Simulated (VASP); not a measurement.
The system is InSe.

```
In Se
1.0
     5.82639   -2.05465    0.00000
     5.82639    2.05465    0.00000
    -1.72323    0.00000    4.77135
In Se
2 2
Direct
  0.88820 0.88820 0.04684
  0.11180 0.11180 0.95316
  0.66093 0.66093 0.66896
  0.33907 0.33907 0.33104
```

- Program: VASP 6.6.1
- Task: relaxation of cell and atoms
- Functional: PBE
- Dispersion: D3(BJ)
- Potentials or basis: VASP PAW PBE potentials, release 64 (In_d, Se)
- Cutoff: 600 eV
- k mesh: 7 × 7 × 6
- Occupations: fermi-dirac, width 0.05 eV
- Spin: no spin polarisation

At the start: pressure -0.3 GPa; volume 28.56 Å³/atom.

Q: Where does the relaxation end?

A: Over 36 steps the energy falls by 16.9 meV/atom and the volume is 25.90 Å³/atom (-9.3 %); space group C2/m (No. 12, to 0.1 Å) before and after.

The path:
```csv
step,energy change (eV),largest force (eV/Å),pressure (GPa),volume (Å³)
1,0.0000,0.2653,-0.28,114.24
2,-0.0077,0.1981,-0.26,113.42
3,-0.0110,0.3946,-0.08,110.98
4,-0.0133,0.2389,-0.15,111.95
5,-0.0181,0.2014,-0.08,111.39
6,-0.0293,0.0900,0.16,109.71
7,-0.0371,0.1380,0.78,106.38
8,-0.0426,0.1144,0.36,106.34
9,-0.0452,0.1145,-0.09,106.28
10,-0.0489,0.1000,-0.09,106.13
11,-0.0557,0.0645,-0.06,105.75
12,-0.0560,0.2305,0.01,104.91
13,-0.0580,0.1340,-0.02,105.33
14,-0.0597,0.0739,0.06,105.16
15,-0.0597,0.0769,0.09,105.14
16,-0.0608,0.0699,-0.06,105.33
17,-0.0615,0.0581,-0.34,105.67
18,-0.0621,0.0551,-0.32,105.54
19,-0.0634,0.0516,-0.18,105.16
20,-0.0642,0.0669,0.09,104.40
21,-0.0642,0.0619,0.03,104.54
22,-0.0647,0.0479,0.00,104.47
23,-0.0658,0.0292,-0.04,104.27
24,-0.0664,0.0800,-0.14,103.87
25,-0.0667,0.0702,-0.11,103.73
26,-0.0671,0.0402,0.04,103.32
27,-0.0671,0.0373,0.05,103.28
28,-0.0671,0.0315,0.07,103.20
29,-0.0671,0.0345,0.06,103.24
30,-0.0672,0.0357,0.05,103.26
31,-0.0673,0.0280,0.04,103.32
32,-0.0674,0.0269,-0.01,103.49
33,-0.0674,0.0287,-0.02,103.53
34,-0.0675,0.0221,-0.01,103.53
35,-0.0676,0.0110,0.03,103.52
36,-0.0676,0.0059,-0.01,103.60
```

Final structure:
```
CELL_PARAMETERS angstrom
5.94261 -2.07135 0.10973
5.94261 2.07135 0.10973
-1.67261 0.00000 4.17733
ATOMIC_POSITIONS crystal
In 0.88502 0.88502 0.02077
In 0.11498 0.11498 0.97923
Se 0.65310 0.65310 0.63319
Se 0.34690 0.34690 0.36681
```

Time and hardware: the PBE+D3(BJ) cell relaxation behind this (4 atoms in its input) needed 97 min of wall time on one MPI rank of Intel Xeon Platinum 8259CL (Skylake/Cascade Lake). Command: `mpirun -np 1 vasp_std > vasp.out`. The host was shared with other jobs.
